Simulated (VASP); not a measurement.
FeO:

```
Fe O
1.0
     0.00000    2.15540    2.15540
     2.15540    0.00000    2.15540
     2.15540    2.15540    0.00000
Fe O
1 1
Direct
  0.00000 0.00000 0.00000
  0.50000 0.50000 0.50000
```

Base run:

- Program: VASP 6.6.1
- Functional: r2SCAN
- Potentials or basis: VASP PAW PBE potentials, release 64 (Fe, O)
- Cutoff: 660 eV
- k mesh: 8 × 8 × 8
- Occupations: fermi-dirac, width 0.001 eV
- Spin: collinear spin, ferromagnetic start
- Starting moments: [4.0, 0.0] μB

Its results: band gap on the k mesh zero (filled and empty bands overlap); pressure -6.2 GPa; net moment 4.00 μB per cell; site moments Fe +3.69; O +0.28 μB.

The run is repeated on the same cell with these changes: occupations from fermi-dirac, width 0.001 eV to fermi-dirac, width 0.3 eV. What comes out?

Band gap on the k mesh zero (filled and empty bands overlap); pressure -4.0 GPa; net moment 3.99 μB per cell; site moments Fe +3.67; O +0.27 μB.

Caveats: the cell stands under tension; the PAW data sets were made with another functional, which shifts forces and pressure a little; a cell with one magnetic atom can't hold antiferromagnetic order, which such compounds often take; semilocal functionals often make such compounds metallic where correlation or magnetic order opens a gap, which also shifts bond lengths; so wide a smearing shifts energies and pressures (at least some runs).

Two timed runs behind this (r2SCAN single point; inputs of 2 atoms) took 2.2 min of wall time each, on one MPI rank of Intel Xeon 8481C. Launch command: `mpirun -np 1 vasp_std > vasp.out`. The hosts were shared with other jobs.
